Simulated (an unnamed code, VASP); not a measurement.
One calculation of Sr, two programs

```xyz
2
Lattice="0.0000 4.4784 4.4784 4.4784 0.0000 4.4784 4.4784 4.4784 0.0000" Properties=species:S:1:pos:R:3 pbc="T T T"
Sr    1.1196    1.1196    1.1196
Sr    7.8372    7.8372    7.8372
```

Alike in both runs: task single point; functional LDA; k mesh 7 × 7 × 7; occupations fermi-dirac, width 0.1 eV; no spin polarisation.

|  | VASP | unnamed code |
| --- | --- | --- |
| version | VASP 6.6.1 | unnamed code |
| potentials or method | VASP PAW LDA potentials, release 64 (Sr_sv) | plane waves (420 eV) with PAW, scalar-relativistic |
| plane-wave cutoff (eV) | 520 | 420 |
| valence electrons in the cell | 20 | 20 |

VASP gave:

- pressure (GPa): 0.2

Question: Which values does the unnamed code return?

Answer: Pressure (GPa): 0.3.

The unnamed code warns that its potentials were made for another functional, while VASP's fit it. LDA's correlation is that of Perdew and Zunger in VASP and of Perdew and Wang (1992) in the unnamed code.

Time and hardware:

- unnamed code: 1.7 s of wall time on 2 threads of an Intel Xeon Platinum 8259CL (Skylake/Cascade Lake), started by `dft run input.yaml --threads 2 --pin off --max-ram 5120MiB --backend cpu --events-out ev --progress --plain --runs-dir out`.

Each time is that of a single run on a host shared with other jobs, which can slow it. A run may also have computed things that aren't shown. The unnamed code was a development build. These times show the scale of the cost.
